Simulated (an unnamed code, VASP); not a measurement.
Zr3AlN4 in VASP and in the unnamed code

```
Zr Al N
1.0
    -2.26442    2.26442    4.47669
     2.26442   -2.26442    4.47669
     2.26442    2.26442   -4.47669
Zr Al N
3 1 4
Direct
  0.25000 0.75000 0.50000
  0.75000 0.25000 0.50000
  0.00000 0.00000 0.00000
  0.50000 0.50000 0.00000
  0.50000 0.00000 0.50000
  0.00000 0.50000 0.50000
  0.27471 0.27471 0.00000
  0.72529 0.72529 0.00000
```

Alike in both runs: functional PBE; k mesh 6 × 6 × 6; occupations gaussian, width 0.1 eV; no spin polarisation.

The unnamed code relaxed the structure, and its values are those at the end. VASP's run is a single point on that final structure, the one shown.

```csv
,VASP,unnamed code
version,VASP 6.6.1,unnamed code
potentials or method,"VASP PAW PBE potentials, release 64 (Zr_sv, Al, N)","scalar-relativistic, plane waves, PAW"
plane-wave cutoff (eV),520,420
valence electrons in the cell,59,59
```

```csv
,VASP,unnamed code,unnamed code less VASP
gap on the k mesh at the Fermi level (eV),none,none,-
pressure (GPa),-0.2,-0.3,-0.16
rms of the force components (eV/Å),0.004,0.001,-0.0032
```

A gap of «none» marks a metal or a gap that the smearing closes. With one functional, cell and mesh, what is left measures potentials, basis and numerics.

Run times:

- unnamed code: 49 s of wall time on 1 thread of an Arm Neoverse V1, started by `dft run input.yaml --threads 1 --pin off --max-ram 2560MiB --backend cpu --events-out ev --progress --plain --runs-dir out`.

Each run was timed once on a host shared with other jobs, which can slow it. The unnamed code's time covers its whole relaxation, of 6 steps. The unnamed code was a development build. These times show the scale of the cost.
